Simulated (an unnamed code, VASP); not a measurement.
# Two plane-wave programs on HBr

```xyz
4
Lattice="3.0600 -2.7200 0.0000 3.0600 2.7200 0.0000 0.0000 0.0000 5.6140" Properties=species:S:1:pos:R:3 pbc="T T T"
H     3.0600   -2.3120    1.0049
H     3.0600    2.3120    3.8119
Br    3.0600   -1.3600    0.0000
Br    3.0600    1.3600    2.8070
```

Alike in both runs: task single point; functional r2SCAN; k mesh 4 × 4 × 4; no spin polarisation.

|  | VASP | unnamed code |
| --- | --- | --- |
| version | VASP 6.6.1 | unnamed code |
| potentials or method | VASP PAW PBE potentials, release 64 (H, Br), cutoff 550 eV | plane waves, PAW |
| occupations | gaussian, width 0.01 eV | fixed |
| valence electrons in the cell | 16 | 16 |

|  | VASP | unnamed code | unnamed code less VASP |
| --- | --- | --- | --- |
| gap on the k mesh at the Fermi level (eV) | 5.40 | 5.41 | +0.009 |

VASP's potentials were made for PBE, not for r2SCAN.
